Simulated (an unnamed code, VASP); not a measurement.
# WS2 in VASP and in the unnamed code

```
W S
1.0
     3.14578    0.00000    0.00000
    -1.57289    2.72432    0.00000
     0.00000    0.00000   16.69912
W S
1 2
Direct
  0.33333 0.66667 0.00000
  0.66667 0.33333 0.90618
  0.66667 0.33333 0.09382
```

Alike in both runs: task single point; functional PBEsol; k mesh 12 × 12 × 2; occupations gaussian, width 0.02 eV; no spin polarisation.

```csv
,VASP,unnamed code
version,VASP 6.6.1,unnamed code
potentials or method,"VASP PAW PBE potentials, release 64 (W_sv, S)","scalar-relativistic, plane waves, PAW"
plane-wave cutoff (eV),520,420
valence electrons in the cell,26,26
```

|  | VASP | unnamed code | unnamed code less VASP |
| --- | --- | --- | --- |
| gap on the k mesh at the Fermi level (eV) | 1.94 | 1.94 | -0.005 |
| least direct gap on the mesh (eV) | 1.94 | 1.94 | -0.005 |
| rms of the force components (eV/Å) | 0.011 | 0.001 | -0.0106 |

VASP's potentials were made for PBE, not for PBEsol. Atom by atom the forces differ by 0.011 eV/Å (rms over components).

Neither program's run includes spin-orbit coupling.

Run times:

|  | VASP | unnamed code |
| --- | --- | --- |
| wall time | not given | 12 s |
| run on | 1 core | 1 thread |
| processor | AMD EPYC 7R43 (Zen 3) | Intel Xeon Platinum 8259CL (Skylake/Cascade Lake) |
| launch command | `mpirun -np 1 vasp_std > vasp.out` | `dft run input.yaml --threads 1 --pin off --max-ram 2560MiB --backend cpu --events-out ev --progress --plain --runs-dir out` |

Each time is that of a single run on a shared host, so it is rough. A time includes anything else that the run computed. The unnamed code was a development build.
